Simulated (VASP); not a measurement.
Write the native input for VASP 6.6.1 that does the following.

```yaml
Task: relaxation of the atoms
Functional: PBE
Potentials_or_basis: VASP PAW PBE potentials, release 64 (Mg, S)
Cutoff: 520 eV
k_mesh: 6 × 6 × 6
Occupations: gaussian, width 0.02 eV
Spin: no spin polarisation
Dipole_correction: no
Further_INCAR_settings: ALGO = Normal; EDIFF = 1e-07; IBRION = 2; EDIFFG = -0.002; NSW = 60
```

The structure of MgS lies in POSCAR:

```
MgS
1.0
    0.0153319920      2.6259115188      2.6086880981
    2.6259115188      0.0153319920      2.6086880981
    2.6412435108      2.6412435108      0.0000000000
Mg S
1 1
Direct
    0.0000000000      0.0000000000      0.0000000000
    0.5000000000      0.5000000000      0.5000000000
```

This cell differs from its parent crystal: strained cell.

These files were run (other wordings do the same):

INCAR

```
SYSTEM = MgS
PREC     = Accurate       ! precision mode
ENCUT    = 520            ! plane-wave cutoff, eV
EDIFF    = 1E-7           ! SCF threshold, eV
ISMEAR   = 0              ! smearing method
SIGMA    = 0.02           ! smearing width, eV
LREAL    = .False.        ! projectors in reciprocal space
LASPH    = .True.         ! aspherical terms in the spheres
NELM     = 120            ! most SCF steps
ALGO     = Normal         ! electronic algorithm
ISIF     = 2              ! what is computed and relaxed
LWAVE    = .False.        ! write WAVECAR
LCHARG   = .False.        ! write CHGCAR
GGA      = PE             ! functional
IBRION   = 2              ! ionic algorithm
NSW      = 60             ! ionic steps
EDIFFG   = -0.002         ! ionic threshold
GGA_COMPAT= .False.      
NELMIN   = 4
```

KPOINTS

```
regular mesh
0
Gamma
  6 6 6
  0 0 0
```

Potentials or basis: VASP PAW PBE potentials, release 64 (Mg, S).

Launch:

```bash
$ cat potpaw_PBE.64/Mg/POTCAR potpaw_PBE.64/S/POTCAR > POTCAR
$ mpirun -np 1 vasp_std > vasp.out
```

It gave:

```json
{
  "Pressure after relaxing": "-0.7 GPa",
  "Band gap on the k mesh": "2.64 eV (least direct gap 3.48 eV)"
}
```

Caveat: the cell differs from its parent crystal (strained cell).

Wall time 11 s on 1 thread of Intel Xeon 8481C (shared host), peak memory 0.16 GiB.
